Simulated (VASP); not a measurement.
A run of VASP 6.6.1 is set up as follows.

The input INCAR:

```
PREC = Accurate
ENCUT = 500
EDIFF = 1E-7
ISMEAR = -1
SIGMA = 0.02
LREAL = False
LASPH = True
NELM = 120
ALGO = Normal
ISIF = 3
LWAVE = False
LCHARG = False
GGA = PS
IBRION = 2
NSW = 60
EDIFFG = -0.03
GGA_COMPAT = False
NELMIN = 4
```

Contents of KPOINTS:

```
Automatic mesh
0
Gamma
  5 5 5
```

Contents of POSCAR:

```
CsH
1.0
    0.0000000000      3.1900000000      3.1900000000
    3.1900000000      0.0000000000      3.1900000000
    3.1900000000      3.1900000000      0.0000000000
Cs H
1 1
Direct
    0.0000000000      0.0000000000      0.0000000000
    0.5000000000      0.5000000000      0.5000000000
```

Potentials or basis: VASP PAW PBE potentials, release 64 (Cs_sv, H).

Run with:

```sh
$ cat potpaw_PBE.64/Cs_sv/POTCAR potpaw_PBE.64/H/POTCAR > POTCAR
$ mpirun -np 1 vasp_std > vasp.out
```

Task: Estimate the space group after relaxing (to 0.1 Å).

Result: Fm-3m (No. 225).

Task: Predict the band gap on the k mesh.

Result: 2.57 eV.

Task: What does it give for the relaxed cell?

Result: a = 4.419 Å, b = 4.419 Å, c = 4.419 Å, α = 60.00°, β = 60.00°, γ = 60.00°.

Final structure:
```yaml
crystal:
  lattice:
    - [0.00000, 3.12500, 3.12500]
    - [3.12500, 0.00000, 3.12500]
    - [3.12500, 3.12500, 0.00000]
  atoms:
    - { symbol: Cs, position: [0.00000, 0.00000, 0.00000] }
    - { symbol: H, position: [0.50000, 0.50000, 0.50000] }
```

Caveat: spin-orbit coupling is left out, which moves the levels of the heavy elements; an odd mesh through Γ misses points on the zone boundary, where band edges can lie.

The PBEsol cell relaxation behind this (2 atoms in its input) took 30 s of wall time on one MPI rank of AMD EPYC 7R43 (Zen 3). The host was shared, so the time is rough.
